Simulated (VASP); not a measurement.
Here is a VASP 6.6.1 calculation.

INCAR

```
PREC = Accurate
ENCUT = 500
EDIFF = 1E-6
ISMEAR = 0
SIGMA = 0.01
LREAL = F
LASPH = T
NELM = 120
ALGO = Normal
ISIF = 2
LWAVE = F
LCHARG = F
GGA = PS
NBANDS = 16
GGA_COMPAT = F
```

KPOINTS

```
regular mesh
0
Gamma
  10 10 10
```

Contents of POSCAR:

```
GaSb
1.0
    0.0158197835      3.0706340710      3.0425619971
    3.0706340710      0.0158197835      3.0425619971
    3.0864538544      3.0864538544     -0.0000000001
Ga Sb
1 1
Direct
    0.0007742514      0.0007742514     -0.0007742514
    0.2492257486      0.2492257486      0.2507742514
```

Potentials or basis: VASP PAW PBE potentials, release 64 (Ga_d, Sb).

Launch:

```sh
$ cat potpaw_PBE.64/Ga_d/POTCAR potpaw_PBE.64/Sb/POTCAR > POTCAR
$ mpirun -np 1 vasp_std > vasp.out
```

(1) What does it give for the band gap on the k mesh?

(2) What does it give for the pressure?

## Answers

(1) 0.02 eV.

(2) -0.2 GPa.

Caveat: semilocal functionals underestimate gaps, and a narrow one can read as zero; the PAW data sets were made with another functional, which shifts forces and pressure a little; spin-orbit coupling is left out, which moves the levels of the heavy elements.

Timing: the PBEsol single point behind this (2 atoms in its input) needed 62 s of wall time on one MPI rank of Intel Xeon (Emerald Rapids). The host was shared, so the time is rough.
